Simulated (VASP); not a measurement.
KZnF3:

```
CELL_PARAMETERS angstrom
4.05000 0.00000 0.00000
0.00000 4.05000 0.00000
0.00000 0.00000 4.05000
ATOMIC_POSITIONS crystal
K 0.00158 0.98113 0.99266
Zn 0.50082 0.48475 0.49233
F 0.48903 0.50616 0.99029
F 0.00147 0.49066 0.50609
F 0.48964 0.98747 0.49577
```

| Property | Result |
| --- | --- |
| Program | VASP 6.6.1 |
| Task | relaxation of the atoms |
| Functional | PBE |
| Potentials or basis | VASP PAW PBE potentials, release 64 (K_sv, Zn, F) |
| Cutoff | 520 eV |
| k mesh | 4 × 4 × 4 |
| Occupations | gaussian, width 0.01 eV |
| Spin | no spin polarisation |

At the start: pressure 4.9 GPa; volume 13.29 Å³/atom.

Question: How do energy, volume and symmetry change on relaxing?

Answer: Over 5 steps the energy falls by 3.3 meV/atom at a fixed cell; space group Cm (No. 8, to 0.1 Å) before, Pm-3m (No. 221, to 0.1 Å).

The path:
| step | energy change (eV) | largest force (eV/Å) | pressure (GPa) |
| --- | --- | --- | --- |
| 1 | 0.0000 | 0.3048 | 4.94 |
| 2 | -0.0068 | 0.1627 | 4.92 |
| 3 | -0.0085 | 0.2128 | 4.95 |
| 4 | -0.0124 | 0.1453 | 4.94 |
| 5 | -0.0167 | 0.0411 | 4.94 |

Final structure:
```cif
data_structure
_symmetry_space_group_name_H-M 'P 1'
_symmetry_Int_Tables_number 1
_cell_length_a 4.0500
_cell_length_b 4.0500
_cell_length_c 4.0500
_cell_angle_alpha 90.000
_cell_angle_beta 90.000
_cell_angle_gamma 90.000
_cell_volume 66.43
loop_
_atom_site_label
_atom_site_type_symbol
_atom_site_fract_x
_atom_site_fract_y
_atom_site_fract_z
_atom_site_occupancy
K1 K 0.99852 0.98714 0.99401 1
Zn1 Zn 0.49540 0.49096 0.49626 1
F1 F 0.49642 0.49430 0.99608 1
F2 F 0.99570 0.48675 0.49798 1
F3 F 0.49648 0.99101 0.49281 1
```

Caveat: the relaxation stopped at a loose force limit of 0.05 eV/Å, so its end isn't a converged minimum.

Timing: the PBE relaxation behind this (5 atoms in its input) took 3.4 min of wall time on one MPI rank of Intel Xeon Platinum 8259CL (Skylake/Cascade Lake). Launch command: `mpirun -np 1 vasp_std > vasp.out`. The host was shared, so the time is rough.
